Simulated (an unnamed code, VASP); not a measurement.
Two plane-wave programs on Ni3TeO6

```
CELL_PARAMETERS angstrom
5.13220 0.00000 0.00000
2.56489 4.42719 0.00000
0.00000 0.00000 16.11837
ATOMIC_POSITIONS crystal
Te 0.64570 0.65073 0.04941
Ni 0.29594 0.30759 0.16383
Ni 0.97604 0.96709 0.20477
Ni 0.99032 0.98408 0.02677
O 0.60908 0.99412 0.26066
O 0.28728 0.62027 0.25900
O 0.01986 0.30100 0.26320
O 0.29180 0.96633 0.11104
O 0.66650 0.29202 0.11226
O 0.95765 0.67134 0.11333
```

Alike in both runs: task single point; functional r2SCAN; k mesh 4 × 4 × 1; collinear spin; Hubbard terms Ni d U = 5.46 eV.

|  | VASP | unnamed code |
| --- | --- | --- |
| version | VASP 6.6.1 | unnamed code |
| potentials or method | VASP PAW PBE potentials, release 64 (Te, Ni, O), cutoff 580 eV | PAW plane waves |
| occupations | fermi-dirac, width 0.1 eV | fermi-dirac |
| valence electrons in the cell | 72 | 106 |

The unnamed code gave:

* rms of the force components (eV/Å): 1.173
* net moment per atom (μB): 0.09
* size of the moment on the site where the two differ most (μB): 0.89

What did VASP give for the same quantities?

rms of the force components (eV/Å): 1.166; net moment per atom (μB): 0.22; size of the moment on the site where the two differ most (μB): 0.03.

The net moments are unlike, so the other rows may belong to different states. VASP's potentials were made for PBE, not for r2SCAN. Site moments also hang on the region over which each program counts them. The programs project onto different local orbitals, so the same U acts differently, and such runs can settle in different states. Atom by atom the forces differ by 0.190 eV/Å (rms over components). VASP's potentials hold 72 valence electrons a cell and the unnamed code's 106, so a difference there can come from the potentials and not from the codes. The unnamed code's warnings: filled band counts differ across k points, stability check not made, xc potential rough in thin density.

Spin-orbit coupling is off throughout.

How long it took:

|  | VASP | unnamed code |
| --- | --- | --- |
| wall time | not given | 278 s |
| run on | 4 cores (one MPI rank each) | 2 threads |
| processor | Intel Xeon 6975P-C (Granite Rapids) | Arm Neoverse V1 |
| launch command | `mpirun -np 4 vasp_std > vasp.out` | `dft run input.yaml --threads 2 --pin off --max-ram 5120MiB --backend cpu --events-out ev --progress --plain --runs-dir out` |

Each run was timed once on a shared host, so it is rough. A run may also have computed things that aren't shown. The unnamed code was a development build.
